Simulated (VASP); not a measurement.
# YN (rocksalt type) (Immm) in VASP: notebook

YN (rocksalt type) is run at these levels: PBE; tasks: electric field gradients.

Program: VASP 6.6.1. These are calculated values, not measurements. Logs are shortened: lines on timing, memory, paths and dates and some standing lists are left out, and cuts for length are marked.

### Step 1. The cell of the first run

The structure is orthorhombic, space group Immm (No. 71). The conventional cell has a = 3.417 Å, b = 3.521 Å, c = 4.905 Å, α = 90.00°, β = 90.00°, γ = 90.00°. Y (site symmetry mmm) has 6 N at 2.45 Å within 3.2 Å. N (site symmetry mmm) has 6 Y at 2.45 Å within 3.2 Å.

### Step 2. Electric field gradients, PBE (xy shear strain of +3 %)

Contents of INCAR:

```
PREC = Accurate
ENCUT = 520
EDIFF = 1E-8
ISMEAR = -1
SIGMA = 0.03
LREAL = False
LASPH = True
NELM = 120
ALGO = Normal
ISIF = 2
LWAVE = False
LCHARG = False
GGA = PE
LEFG = True
NBANDS = 15
GGA_COMPAT = False
```

Contents of KPOINTS:

```
regular mesh
0
Gamma
  15 15 15
```

Contents of POSCAR:

```
YN
1.0
    0.0367901800      2.4526786639      2.4526786639
    2.4526786639      0.0367901800      2.4526786639
    2.4894688439      2.4894688439      0.0000000000
Y N
1 1
Direct
    0.0000000000      0.0000000000      0.0000000000
    0.5000000000      0.5000000000      0.5000000000
```

Potentials or basis: VASP PAW PBE potentials, release 64 (Y_sv, N).

The run is started by

```
> cat potpaw_PBE.64/Y_sv/POTCAR potpaw_PBE.64/N/POTCAR > POTCAR
> mpirun -np 1 vasp_std > vasp.out
```

OUTCAR:

```text
PREC = Accurate
   ENCUT = 520
   EDIFF = 1E-8
   ISMEAR = -1
   LREAL = False
   LASPH = True
   NELM = 120
   ISIF = 2
   GGA = PE

 ion  position               nearest neighbor table
   1  0.000  0.000  0.000-   2 2.45   2 2.45   2 2.45   2 2.45   2 2.45   2 2.45
   2  0.500  0.500  0.500-   1 2.45   1 2.45   1 2.45   1 2.45   1 2.45   1 2.45

  LATTYP: Found a body centered orthorhombic cell.
 ALAT       =     3.4165822591
 B/A-ratio  =     1.0304568528
 C/A-ratio  =     1.4357498095

  Lattice vectors:

 A1 = (   2.4526786639,   0.0367901800,  -2.4526786639)
 A2 = (  -2.4526786639,  -0.0367901800,  -2.4526786639)
 A3 = (   0.0367901800,   2.4526786639,   2.4526786639)

Analysis of symmetry for initial positions (statically):
=====================================================================
 Subroutine PRICEL returns:
 Original cell was already a primitive cell.

 Routine SETGRP: Setting up the symmetry group for a
 body centered orthorhombic supercell.

 Subroutine GETGRP returns: Found  8 space group operations
 (whereof  8 operations were pure point group operations)
 out of a pool of  8 trial point group operations.

The static configuration has the point symmetry D_2h.

Analysis of symmetry for dynamics (positions and initial velocities):
=====================================================================
 Subroutine PRICEL returns:
 Original cell was already a primitive cell.

 Routine SETGRP: Setting up the symmetry group for a
 body centered orthorhombic supercell.

 Subroutine GETGRP returns: Found  8 space group operations
 (whereof  8 operations were pure point group operations)
 out of a pool of  8 trial point group operations.

The dynamic configuration has the point symmetry D_2h.

 Subroutine INISYM returns: Found  8 space group operations
 (whereof  8 operations are pure point group operations),
 and found     1 'primitive' translations

----------------------------------------------------------------------------------------

                                     Primitive cell

  volume of cell :      29.5022

  direct lattice vectors                    reciprocal lattice vectors
     0.036790180  2.452678664  2.452678664    -0.206963195  0.206963195  0.203858747
     2.452678664  0.036790180  2.452678664     0.206963195 -0.206963195  0.203858747
     2.489468844  2.489468844  0.000000000     0.200846056  0.200846056 -0.203858747

  length of vectors
     3.468806535  3.468806535  3.520640602     0.356687422  0.356687422  0.349623606

  position of ions in fractional coordinates (direct lattice)
     0.000000000  0.000000000  0.000000000
     0.500000000  0.500000000  0.500000000

  ion indices of the primitive-cell ions
   primitive index   ion index
                 1           1
                 2           2

----------------------------------------------------------------------------------------

 KPOINTS: regular mesh

Automatic generation of k-mesh.
 Grid dimensions read from file:
 generate k-points for:   15   15   15

 Generating k-lattice:

  Cartesian coordinates                     Fractional coordinates (reciprocal lattice)
    -0.013797546  0.013797546  0.013590583     0.066666667  0.000000000  0.000000000
     0.013797546 -0.013797546  0.013590583     0.000000000  0.066666667  0.000000000
     0.013389737  0.013389737 -0.013590583     0.000000000  0.000000000  0.066666667

  Length of vectors
     0.023779161  0.023779161  0.023308240

  Shift w.r.t. Gamma in fractional coordinates (k-lattice)
     0.000000000  0.000000000  0.000000000

 Subroutine IBZKPT returns following result:
 ===========================================

 Found    512 irreducible k-points:

 Following reciprocal coordinates:
            Coordinates               Weight
  0.000000  0.000000  0.000000      1.000000
  0.066667  0.000000  0.000000      4.000000
  0.133333 -0.000000  0.000000      4.000000
  0.200000 -0.000000  0.000000      4.000000
  0.266667 -0.000000  0.000000      4.000000
  0.333333 -0.000000  0.000000      4.000000
[... 16 lines left out ...]
  0.133333  0.133333  0.000000      2.000000
  0.200000  0.133333  0.000000      4.000000
 [... further k-points ...]
   k-points           NKPTS =    512   k-points in BZ     NKDIM =    512   number of bands    NBANDS=     15
   number of dos      NEDOS =    301   number of ions     NIONS =      2
   total plane-waves  NPLWV =  21952
   dimension x,y,z NGX =    28 NGY =   28 NGZ =   28
   dimension x,y,z NGXF=    56 NGYF=   56 NGZF=   56
   ions per type =               1   1
   NGX,Y,Z   is equivalent  to a cutoff of  13.42, 13.42, 13.22 a.u.
   NGXF,Y,Z  is equivalent  to a cutoff of  26.84, 26.84, 26.44 a.u.
 SYSTEM =  unknown system
   PREC   = accura    normal or accurate (medium, high low for compatibility)
   ISTART =      0    job   : 0-new  1-cont  2-samecut
   ICHARG =      2    charge: 1-file 2-atom 10-const
   ISPIN  =      1    spin polarized calculation?
   LNONCOLLINEAR =      F non collinear calculations
   LSORBIT =      F    spin-orbit coupling
   LASPH  =      T    aspherical Exc in radial PAW
   ENCUT  =  520.0 eV  38.22 Ry    6.18 a.u.   6.45  6.45  6.55*2*pi/ulx,y,z
   NELM   =    120;   NELMIN=  2; NELMDL= -5     # of ELM steps
   EDIFF  = 0.1E-07   stopping-criterion for ELM
   LREAL  =      F    real-space projection
   EDIFFG = 0.1E-06   stopping-criterion for IOM
   NSW    =      0    number of steps for IOM
   IBRION =     -1    ionic relax: 0-MD 1-quasi-New 2-CG
   NFREE  =      0    steps in history (QN), initial steepest desc. (CG)
   ISIF   =      2    stress and relaxation
   ISYM   =      2    0-nonsym 1-usesym 2-fastsym
   POTIM  = 0.5000    time-step for ionic-motion
   TEBEG  =    0.0;   TEEND  =   0.0 temperature during run
   PSTRESS=    0.0 pullay stress
   NELECT =      16.0000    total number of electrons
   NUPDOWN=      -1.0000    fix difference up-down
   EMIN   =  10.00;   EMAX   =-10.00  energy-range for DOS
   EFERMI =   0.00;   METHOD = LEGACY
   ISMEAR =    -1;   SIGMA  =   0.03  broadening in eV -4-tet -1-fermi 0-gaus
   EFERMI_NEDOS =   21; number of points for ismear=-14 and -15
   IALGO  =     38    algorithm
   IMIX   =      4    mixing-type and parameters
     AMIX     =   0.40;   BMIX     =  1.00
     AMIX_MAG =   1.60;   BMIX_MAG =  1.00
  volume/ion in A,a.u.               =      14.75        99.55
  Fermi-wavevector in a.u.,A,eV,Ry     =   1.335048  2.522874 24.250372  1.782352
  Thomas-Fermi vector in A             =   2.463782
   LORBIT       =      0    0 simple, 1 ext, 2 COOP (PROOUT), +10 PAW based schemes
   GGA     = PE    functional components
   LHFCALC =     F    Hartree Fock is set to
   AEXX    =    0.0000 exact exchange contribution
   IVDW    =     0    specifies the selected vdW correction
   LEPSILON=     F    determine dielectric tensor
   LRPA    =     F    only Hartree local field effects (RPA)
 non-spin polarized calculation
  energy-cutoff  :      520.00
  volume of cell :       29.50
 maximum number of plane-waves:       821
 NGX is ok and might be reduce to    28
   NGX = 13   NGY = 13   NGZ = 13

 number of electron      16.0000001 magnetization

 Free energy of the ion-electron system (eV)
  ---------------------------------------------------
  ext. energy  EPLUGINS =         0.00000000
  ---------------------------------------------------
  free energy    TOTEN  =       -18.21901982 eV

  energy without entropy =      -18.21899253  energy(sigma->0) =      -18.21900618

 E-fermi :   4.2165     XC(G=0): -11.1995

 val. band max:        4.1623457382   @ k =   0.0000   0.0000   0.0000
 cond. band min:       4.3178923735   @ k =   0.4667   0.4667   0.0000
 fundamental gap:      0.1555466353
 Fermi energy:         4.2164600146

 k-point     1 :       0.0000    0.0000    0.0000
  band No.  band energies     occupation
      1     -36.7828      2.00000
      2     -16.4402      2.00000
      3     -16.4338      2.00000
      4     -16.4252      2.00000
      5      -8.7947      2.00000
      6       4.0336      1.99550
      7       4.0924      1.96851
      8       4.1623      1.71722
      9       7.0356      0.00000
     10       7.1690      0.00000
     11       7.4090      0.00000
     12       8.1956      0.00000
     13       9.1823      0.00000
     14       9.1854      0.00000
     15      14.9032      0.00000

 k-point     2 :       0.0667    0.0000    0.0000
  band No.  band energies     occupation
      1     -36.7776      2.00000
      2     -16.4836      2.00000
      3     -16.4437      2.00000
      4     -16.4352      2.00000
      5      -8.7172      2.00000
      6       3.8334      1.99999
      7       3.8669      1.99998
      8       3.9634      1.99957
      9       7.1502      0.00000
     10       7.2381      0.00000
     11       7.4591      0.00000
     12       8.4815      0.00000
     13       9.4174      0.00000
     14       9.4199      0.00000
     15      15.2155      0.00000

 k-point     3 :       0.1333   -0.0000    0.0000
  band No.  band energies     occupation
      1     -36.7630      2.00000
      2     -16.6352      2.00000
      3     -16.4533      2.00000
      4     -16.4478      2.00000
      5      -8.5012      2.00000
      6       3.1399      2.00000
      7       3.4620      2.00000
      8       3.5698      2.00000
      9       7.3470      0.00000
     10       7.4673      0.00000
     11       7.7011      0.00000
     12       9.1776      0.00000
     13      10.0417      0.00000
     14      10.0424      0.00000
     15      16.0594      0.00000
[... 343 lines left out ...]
 k-point    23 :       0.1333    0.1333    0.0000
  band No.  band energies     occupation
      1     -36.7580      2.00000
      2     -16.6273      2.00000
      3     -16.4955      2.00000
      4     -16.4752      2.00000
      5      -8.4484      2.00000
      6       2.5304      2.00000
      7       3.7327      2.00000
      8       3.8854      1.99997
      9       6.4798      0.00000
     10       8.0642      0.00000
     11       8.3865      0.00000
     12       8.7687      0.00000
     13       9.4161      0.00000
     14      11.2290      0.00000
     15      16.3262      0.00000

 k-point    24 :       0.2000    0.1333    0.0000
  band No.  band energies     occupation
      1     -36.7426      2.00000
      2     -16.7547      2.00000
      3     -16.5216      2.00000
      4     -16.4942      2.00000
      5      -8.2649      2.00000
      6       2.0592      2.00000
      7       3.5276      2.00000
      8       3.6007      2.00000
      9       6.3477      0.00000
     10       8.5490      0.00000
     11       8.7783      0.00000
     12       9.1930      0.00000
     13       9.7550      0.00000
     14      12.0562      0.00000
     15      17.1573      0.00000

 [... further k-points ...]
[... 5 lines left out ...]
  --------------------------------------------------------------------------------------
  -------------------------------------------------------------------------------------
  Total       -0.0108276     -0.0108276     -0.0361632     -0.6857577      0.0000000      0.0000000
  in kB       -0.5880164     -0.5880164     -1.9639166    -37.2414898      0.0000000      0.0000000
  external PRESSURE =      -1.0466498 kB  Pullay stress =       0.0000000 kB

 VOLUME and BASIS-vectors are now :
 -----------------------------------------------------------------------------
  energy-cutoff  :      520.00
  volume of cell :       29.50
      direct lattice vectors                 reciprocal lattice vectors
     0.036790180  2.452678664  2.452678664    -0.206963195  0.206963195  0.203858747
     2.452678664  0.036790180  2.452678664     0.206963195 -0.206963195  0.203858747
     2.489468844  2.489468844  0.000000000     0.200846056  0.200846056 -0.203858747

 POSITION                                       TOTAL-FORCE (eV/Angst)
 -----------------------------------------------------------------------------------
      0.00000      0.00000      0.00000        -0.000000      0.000000      0.000000
      2.48947      2.48947      2.45268         0.000000     -0.000000      0.000000
 -----------------------------------------------------------------------------------
    total drift:                                0.000000      0.000000      0.000000

  FREE ENERGIE OF THE ION-ELECTRON SYSTEM (eV)
  ---------------------------------------------------
  free  energy   TOTEN  =       -18.2190198234 eV

  energy  without entropy=      -18.2189925295  energy(sigma->0) =      -18.21900618

 Electric field gradients (V/A^2)
---------------------------------------------------------------------
 ion       V_xx      V_yy      V_zz      V_xy      V_xz      V_yz
---------------------------------------------------------------------
   1       0.244     0.244    -0.487    -7.416     0.000     0.000
   2      -0.031    -0.031     0.061     1.544    -0.001    -0.001
---------------------------------------------------------------------

 Electric field gradients after diagonalization (V/A^2)
 (convention: |V_zz| > |V_xx| > |V_yy|)
----------------------------------------------------------------------
 ion       V_xx      V_yy      V_zz     asymmetry (V_yy - V_xx)/ V_zz
----------------------------------------------------------------------
   1      -7.172    -0.487     7.660       0.873
   2       1.513     0.061    -1.575       0.922
----------------------------------------------------------------------

           NMR quadrupolar parameters

 Cq : quadrupolar parameter    Cq=e*Q*V_zz/h
 eta: asymmetry parameters     (V_yy - V_xx)/ V_zz
 Q  : nuclear electric quadrupole moment in mb (millibarn)
----------------------------------------------------------------------
 ion       Cq(MHz)       eta       Q (mb)
----------------------------------------------------------------------
   1       0.019       0.873       1.000
   2      -0.004       0.922       1.000
----------------------------------------------------------------------
```

Wall time 3.8 min (1 thread of Intel Xeon Platinum 8488C (Sapphire Rapids), shared host); peak memory 0.39 GiB.

What came out:

| Property | Result |
| --- | --- |
| Free energy | -18.2190 eV |
| Pressure | -0.1 GPa |
| Band gap on the k mesh | 0.16 eV, indirect (least direct gap 0.54 eV) |

Stress tensor (GPa, compression positive):
```
-0.06 -3.72  0.00
-3.72 -0.06  0.00
 0.00  0.00 -0.20
```

Electric field gradients, principal values (V/Å²):
```
atom   least  middle  greatest (by size)
 1 Y  -0.487  -7.172               7.660
 2 N   0.061   1.513              -1.575
```

Caveat: the cell differs from its parent crystal (xy shear strain of +3 %); without QUAD_EFG the Cq values of the log hold for a quadrupole moment of 1 mb, not for the nuclei. A k mesh can miss the band edges.

[end of part 1 of 2]
